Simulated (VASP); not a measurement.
# MgO (Fm-3m) in VASP: a series of runs, part 2 of 2

VASP 6.6.1.

## Step 3: Elastic constants, PBEsol

This run uses another cell than the first one, of 8.37 Å³/atom.

Input file INCAR:

```
PREC = Accurate ; ENCUT = 600
EDIFF = 1E-8 ; ISMEAR = 0
SIGMA = 0.01 ; LREAL = F
LASPH = T ; NELM = 100
ALGO = Normal ; ISIF = 3
LWAVE = F ; LCHARG = F
GGA = PS ; NBANDS = 11
IBRION = 6 ; NFREE = 2
POTIM = 0.015 ; NSW = 1
```

Input file KPOINTS:

```
Automatic mesh
0
Gamma
  10 10 10
```

Input file POSCAR:

```
MgO
1.0
    0.0000000000      2.0304906437      2.0304906437
    2.0304906437      0.0000000000      2.0304906437
    2.0304906437      2.0304906437      0.0000000000
Mg O
1 1
Direct
    0.0000000000      0.0000000000      0.0000000000
    0.5000000000      0.5000000000      0.5000000000
```

Potentials or basis: VASP PAW PBE potentials, release 64 (Mg, O).

Launch:

```bash
$ cat potpaw_PBE.64/Mg/POTCAR potpaw_PBE.64/O/POTCAR > POTCAR
$ mpirun -np 1 vasp_std > vasp.out
```

OUTCAR:

```text
PREC = Accurate
   ENCUT = 600
   EDIFF = 1E-8
   ISMEAR = 0
   LREAL = F
   LASPH = T
   NELM = 100
   ISIF = 3
   GGA = PS
   IBRION = 6
   NFREE = 2
   POTIM = 0.015
   NSW = 1

 ion  position               nearest neighbor table
   1  0.000  0.000  0.000-   2 2.03   2 2.03   2 2.03   2 2.03   2 2.03   2 2.03
   2  0.500  0.500  0.500-   1 2.03   1 2.03   1 2.03   1 2.03   1 2.03   1 2.03

  LATTYP: Found a face centered cubic cell.
 ALAT       =     4.0609812874

  Lattice vectors:

 A1 = (   0.0000000000,   2.0304906437,   2.0304906437)
 A2 = (   2.0304906437,   0.0000000000,   2.0304906437)
 A3 = (   2.0304906437,   2.0304906437,   0.0000000000)

[... 759 lines left out ...]
  --------------------------------------------------------------------------------
  x     0.00000     0.00000     0.00000     0.00000     0.00000     0.00000
  y     0.00000     0.00000     0.00000     0.00000     0.00000     0.00000
  z     0.00000     0.00000     0.00000     0.00000     0.00000     0.00000

 INTERNAL STRAIN TENSOR FOR ION    2 for displacements in x,y,z  (eV/Angst):
          X           Y           Z          XY          YZ          ZX
  --------------------------------------------------------------------------------
  x     0.00000     0.00000     0.00000     0.00000     0.00000     0.00000
  y     0.00000     0.00000     0.00000     0.00000     0.00000     0.00000
  z     0.00000     0.00000     0.00000     0.00000     0.00000     0.00000

 Eigenvectors and eigenvalues of the dynamical matrix
 ----------------------------------------------------

   1 f  =   14.913862 THz    93.706559 2PiTHz  497.472892 cm-1    61.678750 meV
             X         Y         Z           dx          dy          dz
      0.000000  0.000000  0.000000     0.000000    0.630279    0.000000
      2.030491  2.030491  2.030491     0.000000   -0.776368    0.000000
[... 21 lines left out ...]
   6 f/i=    0.004252 THz     0.026719 2PiTHz    0.141846 cm-1     0.017587 meV
             X         Y         Z           dx          dy          dz
      0.000000  0.000000  0.000000    -0.674416   -0.379510    0.062319
      2.030491  2.030491  2.030491    -0.547511   -0.308097    0.050592

--------------------------------------------------------------------------------------------------------

 ELASTIC MODULI CONTR FROM IONIC RELAXATION (kBar)
 Direction    XX          YY          ZZ          XY          YZ          ZX
 --------------------------------------------------------------------------------
 XX           0.0000      0.0000      0.0000      0.0000      0.0000      0.0000
 YY           0.0000      0.0000      0.0000      0.0000      0.0000      0.0000
 ZZ           0.0000      0.0000      0.0000      0.0000      0.0000      0.0000
 XY           0.0000      0.0000      0.0000      0.0000      0.0000      0.0000
 YZ           0.0000      0.0000      0.0000      0.0000      0.0000      0.0000
 ZX           0.0000      0.0000      0.0000      0.0000      0.0000      0.0000
 --------------------------------------------------------------------------------

 TOTAL ELASTIC MODULI (kBar)
 Direction    XX          YY          ZZ          XY          YZ          ZX
 --------------------------------------------------------------------------------
 XX        4685.7587   1022.0221   1022.0221      0.0000     -0.0000     -0.0000
 YY        1022.0221   4685.7587   1022.0221     -0.0000      0.0000      0.0000
 ZZ        1022.0221   1022.0221   4685.7587     -0.0000      0.0000      0.0000
 XY           0.0000     -0.0000     -0.0000   1638.5667      0.0000     -0.0000
 YZ          -0.0000      0.0000      0.0000      0.0000   1638.5667     -0.0000
 ZX          -0.0000      0.0000      0.0000     -0.0000     -0.0000   1638.5667
 --------------------------------------------------------------------------------
```

stdout:

```text
POSCAR found type information on POSCAR MgO
 POSCAR found :  2 types and       2 ions
 scaLAPACK will be used
 -----------------------------------------------------------------------------
|                                                                             |
|                                                                             |
|     You enforced a specific xc type in the INCAR file but a different       |
|     I HOPE YOU KNOW WHAT YOU ARE DOING!                                     |
[... 32 lines left out ...]
 Finite differences progress:
 bond charge predicted
 Finite differences progress:
 bond charge predicted
 Finite differences progress:
 bond charge predicted
 Finite differences progress:
 bond charge predicted
 Finite differences progress:
 bond charge predicted
 Finite differences progress:
 bond charge predicted
 Finite differences progress:
```

Wall time 1.8 min (1 thread of Intel Xeon 6975P-C (Granite Rapids), shared host); peak memory 0.25 GiB.

What came out:

* Elastic constants C11, C12, C44: 490, 124, 164 GPa
* Voigt bulk modulus: 246 GPa
* Highest phonon frequency at Γ, LO-TO splitting left out: 497 cm⁻¹

Phonon frequencies in cm⁻¹ (negative: imaginary):
```tsv
q point	frequencies
(0.000, 0.000, 0.000)	0 0 0 497 497 497
```

Elastic tensor in Voigt notation (GPa, in the Cartesian axes of the cell as first typed):
```
490 124 124   0   0   0
124 490 124   0   0   0
124 124 490   0   0   0
  0   0   0 164   0   0
  0   0   0   0 164   0
  0   0   0   0   0 164
```

Clamped-ion elastic tensor (GPa):
```
490 124 124   0   0   0
124 490 124   0   0   0
124 124 490   0   0   0
  0   0   0 164   0   0
  0   0   0   0 164   0
  0   0   0   0   0 164
```

Note on the elastic constants: the cell is under a pressure of 21.5 GPa, the mean of the first three numbers on OUTCAR's first "in kB" line. With IBRION = 6, VASP's tables follow a convention in which the nine constants of the upper-left block (C11, C12, …, C33) lack the cell's pressure, while stability, moduli and sound speeds follow from the slopes of stress against strain, which include it. So 21.5 GPa was added to those nine, and the others, such as C44, are unchanged. That makes C11 490 GPa in place of 469, and the Voigt bulk modulus 246 GPa in place of 224. The table in the OUTCAR excerpt is as VASP printed it.

Caveat: the cell is under stress, which shifts elastic constants; the PAW data sets were made with another functional, which shifts forces and pressure a little.

## Step 4: Elastic constants, PBEsol

This run uses another cell than the first one, of 8.80 Å³/atom.

Input file INCAR:

```
SYSTEM = MgO
PREC     = Accurate       ! precision mode
ENCUT    = 600            ! plane-wave cutoff, eV
EDIFF    = 1E-8           ! SCF threshold, eV
ISMEAR   = 0              ! smearing method
SIGMA    = 0.01           ! smearing width, eV
LREAL    = .FALSE.        ! projectors in reciprocal space
LASPH    = .TRUE.         ! aspherical terms in the spheres
NELM     = 100            ! most SCF steps
ALGO     = Normal         ! electronic algorithm
ISIF     = 3              ! what is computed and relaxed
LWAVE    = .FALSE.        ! write WAVECAR
LCHARG   = .FALSE.        ! write CHGCAR
GGA      = PS             ! functional
NBANDS   = 11             ! bands
IBRION   = 6              ! ionic algorithm
NFREE    = 2            
POTIM    = 0.015          ! step
NSW      = 1              ! ionic steps
```

Input file KPOINTS:

```
regular mesh
0
G
  10 10 10
  0 0 0
```

Input file POSCAR:

```
MgO
1.0
    0.0000000000      2.0643051271      2.0643051271
    2.0643051271      0.0000000000      2.0643051271
    2.0643051271      2.0643051271      0.0000000000
Mg O
1 1
Direct
    0.0000000000      0.0000000000      0.0000000000
    0.5000000000      0.5000000000      0.5000000000
```

Potentials or basis: VASP PAW PBE potentials, release 64 (Mg, O).

Launch:

```bash
$ cat potpaw_PBE.64/Mg/POTCAR potpaw_PBE.64/O/POTCAR > POTCAR
$ mpirun -np 1 vasp_std > vasp.out
```

OUTCAR:

```text
SYSTEM = MgO
   PREC = Accurate
   ENCUT = 600
   EDIFF = 1E-8
   ISMEAR = 0
   LREAL = .FALSE.
   LASPH = .TRUE.
   NELM = 100
   ISIF = 3
   GGA = PS
   IBRION = 6
   NFREE = 2
   POTIM = 0.015
   NSW = 1

 ion  position               nearest neighbor table
   1  0.000  0.000  0.000-   2 2.06   2 2.06   2 2.06   2 2.06   2 2.06   2 2.06
   2  0.500  0.500  0.500-   1 2.06   1 2.06   1 2.06   1 2.06   1 2.06   1 2.06

  LATTYP: Found a face centered cubic cell.
 ALAT       =     4.1286102542

  Lattice vectors:

 A1 = (   0.0000000000,   2.0643051271,   2.0643051271)
 A2 = (   2.0643051271,   0.0000000000,   2.0643051271)
 A3 = (   2.0643051271,   2.0643051271,   0.0000000000)

[... 759 lines left out ...]
  --------------------------------------------------------------------------------
  x     0.00000     0.00000     0.00000     0.00000     0.00000     0.00000
  y     0.00000     0.00000     0.00000     0.00000     0.00000     0.00000
  z     0.00000     0.00000     0.00000     0.00000     0.00000     0.00000

 INTERNAL STRAIN TENSOR FOR ION    2 for displacements in x,y,z  (eV/Angst):
          X           Y           Z          XY          YZ          ZX
  --------------------------------------------------------------------------------
  x     0.00000     0.00000     0.00000     0.00000     0.00000     0.00000
  y     0.00000     0.00000     0.00000     0.00000     0.00000     0.00000
  z     0.00000     0.00000     0.00000     0.00000     0.00000     0.00000

 Eigenvectors and eigenvalues of the dynamical matrix
 ----------------------------------------------------

   1 f  =   13.451591 THz    84.518837 2PiTHz  448.696767 cm-1    55.631284 meV
             X         Y         Z           dx          dy          dz
      0.000000  0.000000  0.000000     0.000000    0.630240    0.000000
      2.064305  2.064305  2.064305     0.000000   -0.776400    0.000000
[... 21 lines left out ...]
   6 f/i=    0.003157 THz     0.019834 2PiTHz    0.105296 cm-1     0.013055 meV
             X         Y         Z           dx          dy          dz
      0.000000  0.000000  0.000000     0.000000    0.000000    0.776400
      2.064305  2.064305  2.064305     0.000000    0.000000    0.630240

--------------------------------------------------------------------------------------------------------

 ELASTIC MODULI CONTR FROM IONIC RELAXATION (kBar)
 Direction    XX          YY          ZZ          XY          YZ          ZX
 --------------------------------------------------------------------------------
 XX           0.0000      0.0000      0.0000      0.0000      0.0000      0.0000
 YY           0.0000      0.0000      0.0000      0.0000      0.0000      0.0000
 ZZ           0.0000      0.0000      0.0000      0.0000      0.0000      0.0000
 XY           0.0000      0.0000      0.0000      0.0000      0.0000      0.0000
 YZ           0.0000      0.0000      0.0000      0.0000      0.0000      0.0000
 ZX           0.0000      0.0000      0.0000      0.0000      0.0000      0.0000
 --------------------------------------------------------------------------------

 TOTAL ELASTIC MODULI (kBar)
 Direction    XX          YY          ZZ          XY          YZ          ZX
 --------------------------------------------------------------------------------
 XX        3832.4282    968.2481    968.2481      0.0000      0.0000     -0.0000
 YY         968.2481   3832.4282    968.2481     -0.0000     -0.0000     -0.0000
 ZZ         968.2481    968.2481   3832.4282      0.0000     -0.0000      0.0000
 XY           0.0000     -0.0000      0.0000   1554.7856      0.0000      0.0000
 YZ           0.0000     -0.0000     -0.0000      0.0000   1554.7856      0.0000
 ZX          -0.0000     -0.0000      0.0000      0.0000      0.0000   1554.7856
 --------------------------------------------------------------------------------
```

Wall time 1.9 min (1 thread of Intel Xeon 6975P-C (Granite Rapids), shared host); peak memory 0.25 GiB.

What came out:

* Elastic constants C11, C12, C44: 394, 107, 155 GPa
* Voigt bulk modulus: 203 GPa
* Highest phonon frequency at Γ, LO-TO splitting left out: 449 cm⁻¹

Phonon frequencies in cm⁻¹ (negative: imaginary):
```csv
q point,frequencies
"(0.000, 0.000, 0.000)",0 0 0 449 449 449
```

Elastic tensor in Voigt notation (GPa, in the Cartesian axes of the cell as first typed):
```
394 107 107   0   0   0
107 394 107   0   0   0
107 107 394   0   0   0
  0   0   0 155   0   0
  0   0   0   0 155   0
  0   0   0   0   0 155
```

Clamped-ion elastic tensor (GPa):
```
394 107 107   0   0   0
107 394 107   0   0   0
107 107 394   0   0   0
  0   0   0 155   0   0
  0   0   0   0 155   0
  0   0   0   0   0 155
```

Note on the elastic constants: here the cell is under a pressure of 10.4 GPa, so 10.4 GPa was added to the nine constants of the upper-left block (C11, C12, …, C33). That makes C11 394 GPa in place of 383, and the Voigt bulk modulus 203 GPa in place of 192. The table in the OUTCAR excerpt is as VASP printed it.

Caveat: the cell is under stress, which shifts elastic constants; the PAW data sets were made with another functional, which shifts forces and pressure a little.
